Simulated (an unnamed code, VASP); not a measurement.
## KI in VASP and in the unnamed code

File INCAR:

```
PREC     = Accurate       # precision mode
ENCUT    = 520            # plane-wave cutoff, eV
EDIFF    = 1E-7           # SCF threshold, eV
ISMEAR   = 0              # smearing method
SIGMA    = 0.05           # smearing width, eV
LREAL    = F              # projectors in reciprocal space
LASPH    = T              # aspherical terms in the spheres
NELM     = 60             # most SCF steps
ALGO     = Normal         # electronic algorithm
ISIF     = 2              # what is computed and relaxed
LWAVE    = F              # write WAVECAR
LCHARG   = F              # write CHGCAR
GGA      = PE             # functional
NBANDS   = 15             # bands
```

File KPOINTS:

```
Automatic mesh
0
Gamma
  6 6 6
```

File POSCAR:

```
KI
1.0
    4.2268287101      0.0000000000      0.0000000000
    0.0000000000      4.2268287101      0.0000000000
    0.0000000000      0.0000000000      4.1624607602
K I
1 1
Direct
    0.0000000000      0.0000000000      0.0000000000
    0.5000000000      0.5000000000      0.5000000000
```

Input for the unnamed code:

```yaml
crystal:
  lattice:
    - [4.2268287101, 0.0, 0.0]
    - [0.0, 4.2268287101, 0.0]
    - [0.0, 0.0, 4.1624607602]
  atoms:
    - { symbol: K, position: [0.0, 0.0, 0.0] }
    - { symbol: I, position: [0.5, 0.5, 0.5] }
basis:
  ecutwfc: 420
kpoints:
  mp_grid: { grid: [6, 6, 6] }
hamiltonian:
  xc: pbe
scf:
  occupations: { method: gaussian, width: 0.05 }
output:
  forces: true
  stress: true
  eigenvalues: true
```

Change from the starting cell: strain -0.015 along x and y, -0.030 along z, atoms carried along.

Alike in both runs: task single point; functional PBE; k mesh 6 × 6 × 6; occupations gaussian, width 0.05 eV; no spin polarisation.

|  | VASP | unnamed code |
| --- | --- | --- |
| version | VASP 6.6.1 | unnamed code |
| potentials or method | VASP PAW PBE potentials, release 64 (K_sv, I) | scalar-relativistic, plane waves, PAW |
| plane-wave cutoff (eV) | 520 | 420 |
| valence electrons in the cell | 16 | 26 |

|  | VASP | unnamed code | unnamed code less VASP |
| --- | --- | --- | --- |
| gap on the k mesh at the Fermi level (eV) | 3.43 | 3.43 | +0.004 |
| least direct gap on the mesh (eV) | 3.77 | 3.78 | +0.007 |
| pressure (GPa) | 1.5 | 1.5 | -0.03 |
| traceless stress, the component that is largest in VASP (GPa) | 0.34 | 0.35 | +0.001 |

The functional is the same, so the differences come from potentials, cutoffs and numerics. VASP's potentials hold 16 valence electrons a cell and the unnamed code's 26, so a difference there can come from the potentials and not from the codes.

Spin-orbit coupling is off throughout.

Time and hardware:

|  | VASP | unnamed code |
| --- | --- | --- |
| wall time | not given | 3.2 s |
| run on | 1 core | 1 thread |
| processor | AMD EPYC 9R45 (Zen 5) | not recorded |
| launch command | `mpirun -np 1 vasp_std > vasp.out` | `dft run input.yaml --threads 1 --pin off --max-ram 1228MiB --backend cpu --events-out ev --progress --plain --runs-dir out` |

Each run was timed once on a host shared with other jobs, which can slow it. A time includes anything else that the run computed. The unnamed code was a development build.
